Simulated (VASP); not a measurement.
Input of a VASP 6.6.1 run:

INCAR

```
PREC     = Accurate       # precision mode
ENCUT    = 500            # plane-wave cutoff, eV
EDIFF    = 1E-6           # SCF threshold, eV
ISMEAR   = 0              # smearing method
SIGMA    = 0.1            # smearing width, eV
LREAL    = False          # projectors in reciprocal space
LASPH    = True           # aspherical terms in the spheres
NELM     = 120            # most SCF steps
ALGO     = Normal         # electronic algorithm
ISIF     = 2              # what is computed and relaxed
LWAVE    = False          # write WAVECAR
LCHARG   = True           # write CHGCAR
GGA      = PE             # functional
LELF     = True           # ELF
LVHAR    = True         
NBANDS   = 11             # bands
GGA_COMPAT= False
```

Contents of KPOINTS:

```
Automatic mesh
0
Gamma
  8 8 8
```

Contents of POSCAR:

```
Pt
1.0
    0.0000000000      1.9836407433      1.9836407433
    1.9836407433      0.0000000000      1.9836407433
    1.9836407433      1.9836407433      0.0000000000
Pt
1
Direct
    0.0000000000      0.0000000000      0.0000000000
```

Potentials or basis: VASP PAW PBE potentials, release 64 (Pt).

The run is started by

```console
$ cat potpaw_PBE.64/Pt/POTCAR > POTCAR
$ mpirun -np 1 vasp_std > vasp.out
```

(1) What does it give for the pressure?

(2) What does it give for the band gap on the k mesh?

Answers

(1) -0.6 GPa.

(2) zero (bands 5 and 6 overlap by 2.09 eV).

Caveat: spin-orbit coupling is left out, which moves the levels of the heavy elements.

Cost: the PBE single point behind this took 5.4 s of wall time on one MPI rank of Intel Xeon 8481C. The host was shared, so the time is rough.
